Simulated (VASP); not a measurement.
# W16O (a cell with a defect) in VASP: notebook, part 2 of 2

VASP 6.6.1.

## Step 3: Single point, PBE

File INCAR:

```
PREC = Accurate
ENCUT = 520
EDIFF = 1E-7
ISMEAR = -1
SIGMA = 0.1
LREAL = Auto
LASPH = T
NELM = 80
ALGO = Normal
ISIF = 2
LWAVE = F
LCHARG = F
GGA = PE
NBANDS = 129
```

File KPOINTS:

```
regular mesh
0
Gamma
  2 2 2
```

File POSCAR:

```
W16O
1.0
    6.3200000000      0.0000000000      0.0000000000
    0.0000000000      6.3200000000      0.0000000000
    0.0000000000      0.0000000000      6.3200000000
W O
16 1
Direct
    0.0099683544     -0.0320886076      0.0056487342
    0.4993196203     -0.0062341772      0.0101107595
    0.0174050633      0.4865031646     -0.0109968354
    0.0190981013     -0.0022151899      0.5085759494
    0.2806170886      0.2119303797      0.2306962025
    0.5084177215      0.4899208861     -0.0114715190
    0.5117405063     -0.0546518987      0.5145411392
    0.7710917722      0.2526740506      0.2448734177
    0.0249525316      0.4977531646      0.4912183544
    0.2559018987      0.7185443038      0.2524683544
    0.2742088608      0.2321835443      0.7622468354
    0.5163291139      0.5238132911      0.4660443038
    0.7682594937      0.7616930380      0.2412183544
    0.7828322785      0.2657278481      0.7343829114
    0.2791455696      0.7064082278      0.7855221519
    0.7570094937      0.7534335443      0.7574208861
    0.4546360759      0.2218512658      0.5075158228
```

Potentials or basis: VASP PAW PBE potentials, release 64 (W_sv, O).

Command:

```console
$ cat potpaw_PBE.64/W_sv/POTCAR potpaw_PBE.64/O/POTCAR > POTCAR
$ mpirun -np 1 vasp_std > vasp.out
```

OUTCAR:

```text
PREC = Accurate
   ENCUT = 520
   EDIFF = 1E-7
   ISMEAR = -1
   LREAL = Auto
   LASPH = T
   NELM = 80
   ISIF = 2
   GGA = PE

 ion  position               nearest neighbor table
   1  0.010  0.968  0.006-  13 2.50  16 2.62   5 2.71  10 2.71  15 2.75   8 2.79  11 2.82  14 2.92
                             3 3.04   2 3.10   4 3.15   4 3.18   2 3.23   3 3.28
   2  0.499  0.994  0.010-   5 2.40  11 2.60  13 2.68  15 2.69  16 2.74  10 2.78   8 2.80  14 3.03
                             1 3.10   6 3.14   7 3.15   6 3.19   7 3.20   1 3.23
   3  0.017  0.487  0.989-  15 2.51  14 2.60  10 2.68   8 2.69  11 2.70  16 2.77  13 2.84   5 2.85
                             1 3.04   6 3.10   9 3.15   9 3.18   6 3.22   1 3.28
   4  0.019  0.998  0.509-  14 2.67  11 2.71  13 2.76  16 2.76   5 2.77   8 2.80  10 2.82  15 3.03
                             7 3.13   1 3.15   9 3.16   9 3.16   1 3.18   7 3.22
   5  0.281  0.212  0.231-  17 2.07   2 2.40   1 2.71   6 2.74   4 2.77   3 2.85   7 2.86  12 2.88
                             9 2.93  11 2.96   8 3.11  10 3.13  10 3.21   8 3.23  11 3.36
   6  0.508  0.490  0.989-  15 2.37  11 2.62  16 2.72  10 2.72   5 2.74  14 2.76   8 2.76  13 2.86
                            12 3.03   3 3.10   2 3.14   2 3.19   3 3.22  12 3.31
   7  0.512  0.945  0.515-  17 1.78  16 2.50  13 2.64  12 2.68  15 2.72  10 2.72  11 2.83   5 2.86
                            14 2.99   8 3.06   4 3.13   2 3.15   2 3.20   4 3.22
   8  0.771  0.253  0.245-  17 2.61   3 2.69   9 2.72  12 2.74   6 2.76   1 2.79   2 2.80   4 2.80
                             7 3.06  14 3.10  13 3.10   5 3.11  13 3.22  14 3.23   5 3.23
   9  0.025  0.498  0.491-  10 2.52  14 2.62   8 2.72  15 2.79  13 2.81  11 2.87  16 2.88   5 2.93
                            12 3.11   3 3.15   4 3.16   4 3.16   3 3.18  12 3.22
  10  0.256  0.719  0.252-  12 2.46   9 2.52   3 2.68   1 2.71   7 2.72   6 2.72   2 2.78   4 2.82
                            15 2.96  13 3.09   5 3.13   5 3.21  13 3.25  15 3.37
  11  0.274  0.232  0.762-  17 1.97   2 2.60   6 2.62   3 2.70   4 2.71   1 2.82   7 2.83   9 2.87
                             5 2.96  15 3.00  12 3.04  14 3.12  14 3.23  15 3.33   5 3.36
  12  0.516  0.524  0.466-  17 1.97  10 2.46  13 2.61   7 2.68   8 2.74  15 2.77  16 2.79   5 2.88
                            14 2.89   6 3.03  11 3.04   9 3.11   9 3.22   6 3.31
  13  0.768  0.762  0.241-   1 2.50  12 2.61   7 2.64   2 2.68   4 2.76   9 2.81   3 2.84   6 2.86
                            16 3.06  10 3.09   8 3.10   8 3.22  10 3.25  16 3.26
  14  0.783  0.266  0.734-  17 2.54   3 2.60   9 2.62   4 2.67   6 2.76  12 2.89   1 2.92   7 2.99
                             2 3.03  16 3.09   8 3.10  11 3.12  11 3.23   8 3.23  16 3.25
  15  0.279  0.706  0.786-   6 2.37   3 2.51   2 2.69   7 2.72   1 2.75  12 2.77   9 2.79  10 2.96
                            11 3.00   4 3.03  16 3.04  16 3.32  11 3.33  10 3.37
  16  0.757  0.753  0.757-   7 2.50   1 2.62   6 2.72   2 2.74   4 2.76   3 2.77  12 2.79   9 2.88
                            15 3.04  13 3.06  14 3.09  14 3.25  13 3.26  15 3.32
  17  0.455  0.222  0.508-   7 1.78  12 1.97  11 1.97   5 2.07  14 2.54   8 2.61

  LATTYP: Found a simple cubic cell.
 ALAT       =     6.3200000000

  Lattice vectors:

 A1 = (   6.3200000000,   0.0000000000,   0.0000000000)
 A2 = (   0.0000000000,   6.3200000000,   0.0000000000)
 A3 = (   0.0000000000,   0.0000000000,   6.3200000000)

Analysis of symmetry for initial positions (statically):
=====================================================================
 Subroutine PRICEL returns:
 Original cell was already a primitive cell.

 Routine SETGRP: Setting up the symmetry group for a
 simple cubic supercell.

 Subroutine GETGRP returns: Found  1 space group operations
 (whereof  1 operations were pure point group operations)
 out of a pool of 48 trial point group operations.

The static configuration has the point symmetry C_1 .

Analysis of symmetry for dynamics (positions and initial velocities):
[... 115 lines left out ...]
   PREC   = accura    normal or accurate (medium, high low for compatibility)
   ISTART =      0    job   : 0-new  1-cont  2-samecut
   ICHARG =      2    charge: 1-file 2-atom 10-const
   ISPIN  =      1    spin polarized calculation?
   LNONCOLLINEAR =      F non collinear calculations
   LSORBIT =      F    spin-orbit coupling
   LASPH  =      T    aspherical Exc in radial PAW
   ENCUT  =  520.0 eV  38.22 Ry    6.18 a.u.  11.75 11.75 11.75*2*pi/ulx,y,z
   NELM   =     80;   NELMIN=  2; NELMDL= -5     # of ELM steps
   EDIFF  = 0.1E-06   stopping-criterion for ELM
   LREAL  =      T    real-space projection
   EDIFFG = 0.1E-05   stopping-criterion for IOM
   NSW    =      0    number of steps for IOM
   IBRION =     -1    ionic relax: 0-MD 1-quasi-New 2-CG
   NFREE  =      0    steps in history (QN), initial steepest desc. (CG)
   ISIF   =      2    stress and relaxation
   ISYM   =      2    0-nonsym 1-usesym 2-fastsym
   POTIM  = 0.5000    time-step for ionic-motion
   TEBEG  =    0.0;   TEEND  =   0.0 temperature during run
   PSTRESS=    0.0 pullay stress
   NELECT =     230.0000    total number of electrons
   NUPDOWN=      -1.0000    fix difference up-down
   EMIN   =  10.00;   EMAX   =-10.00  energy-range for DOS
   EFERMI =   0.00;   METHOD = LEGACY
   ISMEAR =    -1;   SIGMA  =   0.10  broadening in eV -4-tet -1-fermi 0-gaus
   EFERMI_NEDOS =   21; number of points for ismear=-14 and -15
   IALGO  =     38    algorithm
   IMIX   =      4    mixing-type and parameters
     AMIX     =   0.40;   BMIX     =  1.00
     AMIX_MAG =   1.60;   BMIX_MAG =  1.00
  volume/ion in A,a.u.               =      14.85       100.21
  Fermi-wavevector in a.u.,A,eV,Ry     =   1.587086  2.999157 34.270910  2.518841
  Thomas-Fermi vector in A             =   2.686297
   LORBIT       =      0    0 simple, 1 ext, 2 COOP (PROOUT), +10 PAW based schemes
   GGA     = PE    functional components
   LHFCALC =     F    Hartree Fock is set to
   AEXX    =    0.0000 exact exchange contribution
   IVDW    =     0    specifies the selected vdW correction
   LEPSILON=     F    determine dielectric tensor
   LRPA    =     F    only Hartree local field effects (RPA)
 non-spin polarized calculation
  energy-cutoff  :      520.00
  volume of cell :      252.44
 maximum number of plane-waves:      6859
 NGX is ok and might be reduce to    48

 number of electron     230.0000002 magnetization

 Free energy of the ion-electron system (eV)
  ---------------------------------------------------
  ext. energy  EPLUGINS =         0.00000000
  ---------------------------------------------------
  free energy    TOTEN  =      -207.29167523 eV

  energy without entropy =     -207.02137329  energy(sigma->0) =     -207.15652426

 E-fermi :  11.8085     XC(G=0): -13.7518

 val. band max:       11.7295441688   @ k =   0.0000   0.0000   0.5000
 cond. band min:      11.8215298568   @ k =   0.5000   0.5000   0.0000
 fundamental gap:      0.0919856880
 Fermi energy:        11.8084794818

 k-point     1 :       0.0000    0.0000    0.0000
  band No.  band energies     occupation
      1     -62.4538      2.00000
      2     -62.3933      2.00000
      3     -62.3461      2.00000
      4     -62.2864      2.00000
      5     -62.2113      2.00000
      6     -62.1832      2.00000
[... 1029 lines left out ...]
    126      13.9853      0.00000
    127      14.0333      0.00000
 [bands above 127 left out]

------------------------ aborting loop because EDIFF is reached ----------------------------------------

  FORCE on cell =-STRESS in cart. coord.  units (eV):
  Direction    XX          YY          ZZ          XY          YZ          ZX
  --------------------------------------------------------------------------------------
  -------------------------------------------------------------------------------------
  Total       35.1270640     49.4172442     35.3361683     -2.5868364     -3.1528100     -1.8332761
  in kB      222.9467775    313.6446404    224.2739343    -16.4183050    -20.0104632    -11.6355583
  external PRESSURE =     253.6217841 kB  Pullay stress =       0.0000000 kB

 VOLUME and BASIS-vectors are now :
 -----------------------------------------------------------------------------
  energy-cutoff  :      520.00
  volume of cell :      252.44
      direct lattice vectors                 reciprocal lattice vectors
     6.320000000  0.000000000  0.000000000     0.158227848  0.000000000  0.000000000
     0.000000000  6.320000000  0.000000000     0.000000000  0.158227848  0.000000000
     0.000000000  0.000000000  6.320000000     0.000000000  0.000000000  0.158227848

 POSITION                                       TOTAL-FORCE (eV/Angst)
 -----------------------------------------------------------------------------------
      0.06300      6.11720      0.03570         0.712432      2.890044     -1.097103
      3.15570      6.28060      0.06390         3.383842     -1.295446     -1.652186
      0.11000      3.07470      6.25050        -1.551609     -1.473185      1.726295
      0.12070      6.30600      3.21420        -0.710966     -0.804874     -0.305575
      1.77350      1.33940      1.45800        -3.071112      2.522223      1.548241
      3.21320      3.09630      6.24750         3.188309     -1.208315      2.203101
[... 9 lines left out ...]
      4.78430      4.76170      4.78690         2.079132     -1.707543     -0.134376
      2.87330      1.40210      3.20750        -0.410530      5.072609     -0.626837
 -----------------------------------------------------------------------------------
    total drift:                                0.002491      0.004406      0.005577

  FREE ENERGIE OF THE ION-ELECTRON SYSTEM (eV)
  ---------------------------------------------------
  free  energy   TOTEN  =      -207.2916752265 eV

  energy  without entropy=     -207.0213732880  energy(sigma->0) =     -207.15652426
```

Wall time 11 min (1 thread of Intel Xeon 8481C, shared host); peak memory 0.43 GiB.

Results:

```yaml
Free_energy: -207.2917 eV
Pressure: 25.4 GPa
Largest_force: 6.579 eV/Å
Band_gap_on_the_k_mesh: zero (bands 115 and 116 overlap by 0.37 eV)
```

Forces on the atoms (eV/Å):
```
W    0.712  2.890 -1.097
W    3.384 -1.295 -1.652
W   -1.552 -1.473  1.726
W   -0.711 -0.805 -0.306
W   -3.071  2.522  1.548
W    3.188 -1.208  2.203
W    0.544 -3.217 -0.603
W    0.986 -0.611 -0.900
W   -1.307 -0.556  0.460
W   -0.162  2.742 -0.758
W   -2.333 -0.386  0.499
W    1.535 -2.142  1.876
W    0.193 -2.380  1.002
W   -0.420 -1.578  1.138
W   -2.656  4.133 -4.376
W    2.079 -1.708 -0.134
O   -0.411  5.073 -0.627
```

Levels at points of the mesh, in eV from the Fermi level:
| k point | band 113 | band 114 | band 115 | band 116 | band 117 | band 118 |
| --- | --- | --- | --- | --- | --- | --- |
| (0.00, 0.00, 0.00) | -0.30 | 0.02 | 0.14 | 0.45 | 0.54 | 0.63 |
| (0.50, 0.00, 0.00) | -0.52 | -0.37 | -0.15 | 0.06 | 0.35 | 0.70 |
| (0.00, 0.50, 0.00) | -0.33 | -0.23 | 0.14 | 0.32 | 0.46 | 0.56 |
| (0.00, 0.00, 0.50) | -0.61 | -0.47 | -0.08 | 0.02 | 0.22 | 0.49 |
| (0.50, 0.50, 0.00) | -0.56 | -0.35 | -0.18 | 0.01 | 0.12 | 0.27 |
| (0.00, 0.50, 0.50) | -0.66 | -0.52 | -0.37 | -0.22 | 0.33 | 0.43 |
| (0.50, 0.00, 0.50) | -0.77 | -0.59 | -0.51 | 0.04 | 0.10 | 0.45 |
| (0.50, 0.50, 0.50) | -1.98 | -0.45 | -0.10 | 1.13 | 1.33 | 1.50 |

Caveat: the k points lie up to 0.50 Å⁻¹ apart; the atoms stand as in a frame of molecular dynamics; spin-orbit coupling is left out, which moves the levels of the heavy elements.

The gap in the log of VASP goes by the Fermi energy; the results here count the filled bands.